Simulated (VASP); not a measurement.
# Cl2 in VASP: single point with PBEsol

Aim: the single point of Cl2 with PBEsol.

All numbers are computed with VASP 6.6.1; they aren't measurements. Logs are shortened: lines on timing, memory, paths and dates and some standing lists are left out, and cuts for length are marked.

**1. The cell of the first run**

The cell holds a molecule in a box, 2 atoms: a = 12.000 Å, b = 12.300 Å, c = 12.600 Å, α = 90.00°, β = 90.00°, γ = 90.00°.

**2. Single point, PBEsol**

Contents of INCAR:

```
SYSTEM = Cl
  PREC = Accurate
  ENCUT = 400
  EDIFF = 1E-6
  ISMEAR = -1
  SIGMA = 0.01
  LREAL = .FALSE.
  LASPH = .TRUE.
  NELM = 120
  ALGO = Normal
  ISIF = 2
  LWAVE = .FALSE.
  LCHARG = .FALSE.
  GGA = PS
  NBANDS = 14
  GGA_COMPAT = .FALSE.
  NELMDL = -8
```

Contents of KPOINTS:

```
regular mesh
0
G
  1 1 1
  0 0 0
```

Contents of POSCAR:

```
Cl
1.0
   12.0000000000      0.0000000000      0.0000000000
    0.0000000000     12.3000000000      0.0000000000
    0.0000000000      0.0000000000     12.6000000000
Cl
2
Direct
    0.5000000000      0.5000000000      0.4210696786
    0.5000000000      0.5000000000      0.5789303214
```

Potentials or basis: VASP PAW PBE potentials, release 64 (Cl).

The run is started by

```bash
cat potpaw_PBE.64/Cl/POTCAR > POTCAR
mpirun -np 1 vasp_gam > vasp.out
```

OUTCAR:

```text
SYSTEM = Cl
   PREC = Accurate
   ENCUT = 400
   EDIFF = 1E-6
   ISMEAR = -1
   LREAL = .FALSE.
   LASPH = .TRUE.
   NELM = 120
   ISIF = 2
   GGA = PS
   NELMDL = -8

 ion  position               nearest neighbor table
   1  0.500  0.500  0.421-   2 1.99
   2  0.500  0.500  0.579-   1 1.99

  LATTYP: Found a simple orthorhombic cell.
 ALAT       =    12.0000000000
 B/A-ratio  =     1.0250000000
 C/A-ratio  =     1.0500000000

  Lattice vectors:

 A1 = (  12.0000000000,   0.0000000000,   0.0000000000)
 A2 = (   0.0000000000,  12.3000000000,   0.0000000000)
 A3 = (   0.0000000000,   0.0000000000,  12.6000000000)

Analysis of symmetry for initial positions (statically):
=====================================================================
 Subroutine PRICEL returns:
 Original cell was already a primitive cell.

 Routine SETGRP: Setting up the symmetry group for a
 simple orthorhombic supercell.

 Subroutine GETGRP returns: Found  8 space group operations
 (whereof  8 operations were pure point group operations)
 out of a pool of  8 trial point group operations.

The static configuration has the point symmetry D_2h.

Analysis of symmetry for dynamics (positions and initial velocities):
=====================================================================
 Subroutine PRICEL returns:
 Original cell was already a primitive cell.

 Routine SETGRP: Setting up the symmetry group for a
 simple orthorhombic supercell.

 Subroutine GETGRP returns: Found  8 space group operations
 (whereof  8 operations were pure point group operations)
 out of a pool of  8 trial point group operations.

The dynamic configuration has the point symmetry D_2h.

 Subroutine INISYM returns: Found  8 space group operations
 (whereof  8 operations are pure point group operations),
 and found     1 'primitive' translations

----------------------------------------------------------------------------------------

                                     Primitive cell

  volume of cell :    1859.7600

  direct lattice vectors                    reciprocal lattice vectors
    12.000000000  0.000000000  0.000000000     0.083333333  0.000000000  0.000000000
     0.000000000 12.300000000  0.000000000     0.000000000  0.081300813  0.000000000
     0.000000000  0.000000000 12.600000000     0.000000000  0.000000000  0.079365079

  length of vectors
[... 56 lines left out ...]
   ENCUT  =  400.0 eV  29.40 Ry    5.42 a.u.  19.57 20.06 20.55*2*pi/ulx,y,z
   NELM   =    120;   NELMIN=  2; NELMDL= -8     # of ELM steps
   EDIFF  = 0.1E-05   stopping-criterion for ELM
   LREAL  =      F    real-space projection
   EDIFFG = 0.1E-04   stopping-criterion for IOM
   NSW    =      0    number of steps for IOM
   IBRION =     -1    ionic relax: 0-MD 1-quasi-New 2-CG
   NFREE  =      0    steps in history (QN), initial steepest desc. (CG)
   ISIF   =      2    stress and relaxation
   ISYM   =      2    0-nonsym 1-usesym 2-fastsym
   POTIM  = 0.5000    time-step for ionic-motion
   TEBEG  =    0.0;   TEEND  =   0.0 temperature during run
   PSTRESS=    0.0 pullay stress
   NELECT =      14.0000    total number of electrons
   NUPDOWN=      -1.0000    fix difference up-down
   EMIN   =  10.00;   EMAX   =-10.00  energy-range for DOS
   EFERMI =   0.00;   METHOD = LEGACY
   ISMEAR =    -1;   SIGMA  =   0.01  broadening in eV -4-tet -1-fermi 0-gaus
   EFERMI_NEDOS =   21; number of points for ismear=-14 and -15
   IALGO  =     38    algorithm
   IMIX   =      4    mixing-type and parameters
     AMIX     =   0.40;   BMIX     =  1.00
     AMIX_MAG =   1.60;   BMIX_MAG =  1.00
  volume/ion in A,a.u.               =     929.88      6275.14
  Fermi-wavevector in a.u.,A,eV,Ry     =   0.320847  0.606314  1.400625  0.102943
  Thomas-Fermi vector in A             =   1.207823
   LORBIT       =      0    0 simple, 1 ext, 2 COOP (PROOUT), +10 PAW based schemes
   GGA     = PS    functional components
   LHFCALC =     F    Hartree Fock is set to
   AEXX    =    0.0000 exact exchange contribution
   IVDW    =     0    specifies the selected vdW correction
   LEPSILON=     F    determine dielectric tensor
   LRPA    =     F    only Hartree local field effects (RPA)
 non-spin polarized calculation
  energy-cutoff  :      400.00
  volume of cell :     1859.76
 maximum number of plane-waves:     16898
 NGX is ok and might be reduce to    80

 number of electron      13.9999997 magnetization

 Free energy of the ion-electron system (eV)
  ---------------------------------------------------
  ext. energy  EPLUGINS =         0.00000000
  ---------------------------------------------------
  free energy    TOTEN  =        -3.84569129 eV

  energy without entropy =       -3.84569129  energy(sigma->0) =       -3.84569129

 E-fermi :  -6.7473     XC(G=0):  -0.5147

 val. band max:       -7.0579451319   @ k =   0.0000   0.0000   0.0000
 cond. band min:      -3.9966540396   @ k =   0.0000   0.0000   0.0000
 fundamental gap:      3.0612910923
 Fermi energy:        -6.7472652842

 k-point     1 :       0.0000    0.0000    0.0000
  band No.  band energies     occupation
      1     -23.3415      2.00000
      2     -19.0201      2.00000
      3     -11.7792      2.00000
      4      -9.7710      2.00000
      5      -9.7710      2.00000
      6      -7.0580      2.00000
      7      -7.0579      2.00000
      8      -3.9967      0.00000
      9      -0.2733      0.00000
     10       0.6596      0.00000
     11       0.7567      0.00000
     12       0.8210      0.00000
     13       0.8601      0.00000
     14       0.9346      0.00000

------------------------ aborting loop because EDIFF is reached ----------------------------------------

  FORCE on cell =-STRESS in cart. coord.  units (eV):
  Direction    XX          YY          ZZ          XY          YZ          ZX
  --------------------------------------------------------------------------------------
  -------------------------------------------------------------------------------------
  Total       -0.0176160     -0.0168419     -0.3717215      0.0000000      0.0000000      0.0000000
  in kB       -0.0151761     -0.0145093     -0.3202369      0.0000000      0.0000000      0.0000000
  external PRESSURE =      -0.1166407 kB  Pullay stress =       0.0000000 kB

 VOLUME and BASIS-vectors are now :
 -----------------------------------------------------------------------------
  energy-cutoff  :      400.00
  volume of cell :     1859.76
      direct lattice vectors                 reciprocal lattice vectors
    12.000000000  0.000000000  0.000000000     0.083333333  0.000000000  0.000000000
     0.000000000 12.300000000  0.000000000     0.000000000  0.081300813  0.000000000
     0.000000000  0.000000000 12.600000000     0.000000000  0.000000000  0.079365079

 POSITION                                       TOTAL-FORCE (eV/Angst)
 -----------------------------------------------------------------------------------
      6.00000      6.15000      5.30548         0.000000      0.000000      0.175251
      6.00000      6.15000      7.29452         0.000000      0.000000     -0.175251
 -----------------------------------------------------------------------------------
    total drift:                                0.000000      0.000000      0.000000

  FREE ENERGIE OF THE ION-ELECTRON SYSTEM (eV)
  ---------------------------------------------------
  free  energy   TOTEN  =        -3.8456912853 eV

  energy  without entropy=       -3.8456912853  energy(sigma->0) =       -3.84569129
```

OSZICAR:

```text
N       E                     dE             d eps       ncg     rms          rms(c)
DAV:   1     0.158521256969E+03    0.15852E+03   -0.23567E+03    28   0.440E+02
DAV:   2     0.484820099469E+02   -0.11004E+03   -0.10791E+03    56   0.670E+01
DAV:   3    -0.196442419515E+01   -0.50446E+02   -0.50366E+02    48   0.784E+01
[... 15 lines left out ...]
DAV:  19    -0.384565304942E+01   -0.67198E-04   -0.25605E-06    36   0.695E-03    0.511E-03
DAV:  20    -0.384567996408E+01   -0.26915E-04   -0.88638E-07    36   0.398E-03    0.722E-04
DAV:  21    -0.384568666492E+01   -0.67008E-05   -0.84996E-08    42   0.148E-03    0.365E-03
DAV:  22    -0.384569063877E+01   -0.39739E-05   -0.52519E-08    40   0.108E-03    0.159E-03
DAV:  23    -0.384569128534E+01   -0.64657E-06    0.93147E-10    32   0.433E-04
   1 F= -.38456913E+01 E0= -.38456913E+01  d E =-.412977E-13
```

stdout:

```text
POSCAR found type information on POSCAR Cl
 POSCAR found :  1 types and       2 ions
 scaLAPACK will be used
 -----------------------------------------------------------------------------
|                                                                             |
|                                                                             |
|     You enforced a specific xc type in the INCAR file but a different       |
|     I HOPE YOU KNOW WHAT YOU ARE DOING!                                     |
|                                                                             |
 -----------------------------------------------------------------------------

 LDA part: xc-table for (Slater+PW92), standard interpolation
 POSCAR, INCAR and KPOINTS ok, starting setup
 FFT: planning ... GRIDC
 FFT: planning ... GRID_SOFT
 FFT: planning ... GRID
 WAVECAR not read
 entering main loop
```

It took 1.9 min on 1 thread of Intel Xeon 8481C, shared host; peak memory 0.84 GiB.

What came out:

```
Free energy                     : -3.8457 eV
Largest force                   : 0.175 eV/Å
Gap between the frontier levels : 3.06 eV
```

Forces on the atoms (eV/Å):
```
Cl   0.000  0.000  0.175
Cl   0.000  0.000 -0.175
```

Levels at points of the mesh, in eV from the valence-band top:
| k point | band 3 | band 4 | band 5 | band 6 | band 7 | band 8 | band 9 | band 10 | band 11 | band 12 |
| --- | --- | --- | --- | --- | --- | --- | --- | --- | --- | --- |
| (0.00, 0.00, 0.00) | -4.72 | -2.71 | -2.71 | 0.00 | 0.00 | 3.06 | 6.78 | 7.72 | 7.81 | 7.88 |

Caveat: the PAW data sets were made with another functional, which shifts forces and pressure a little.
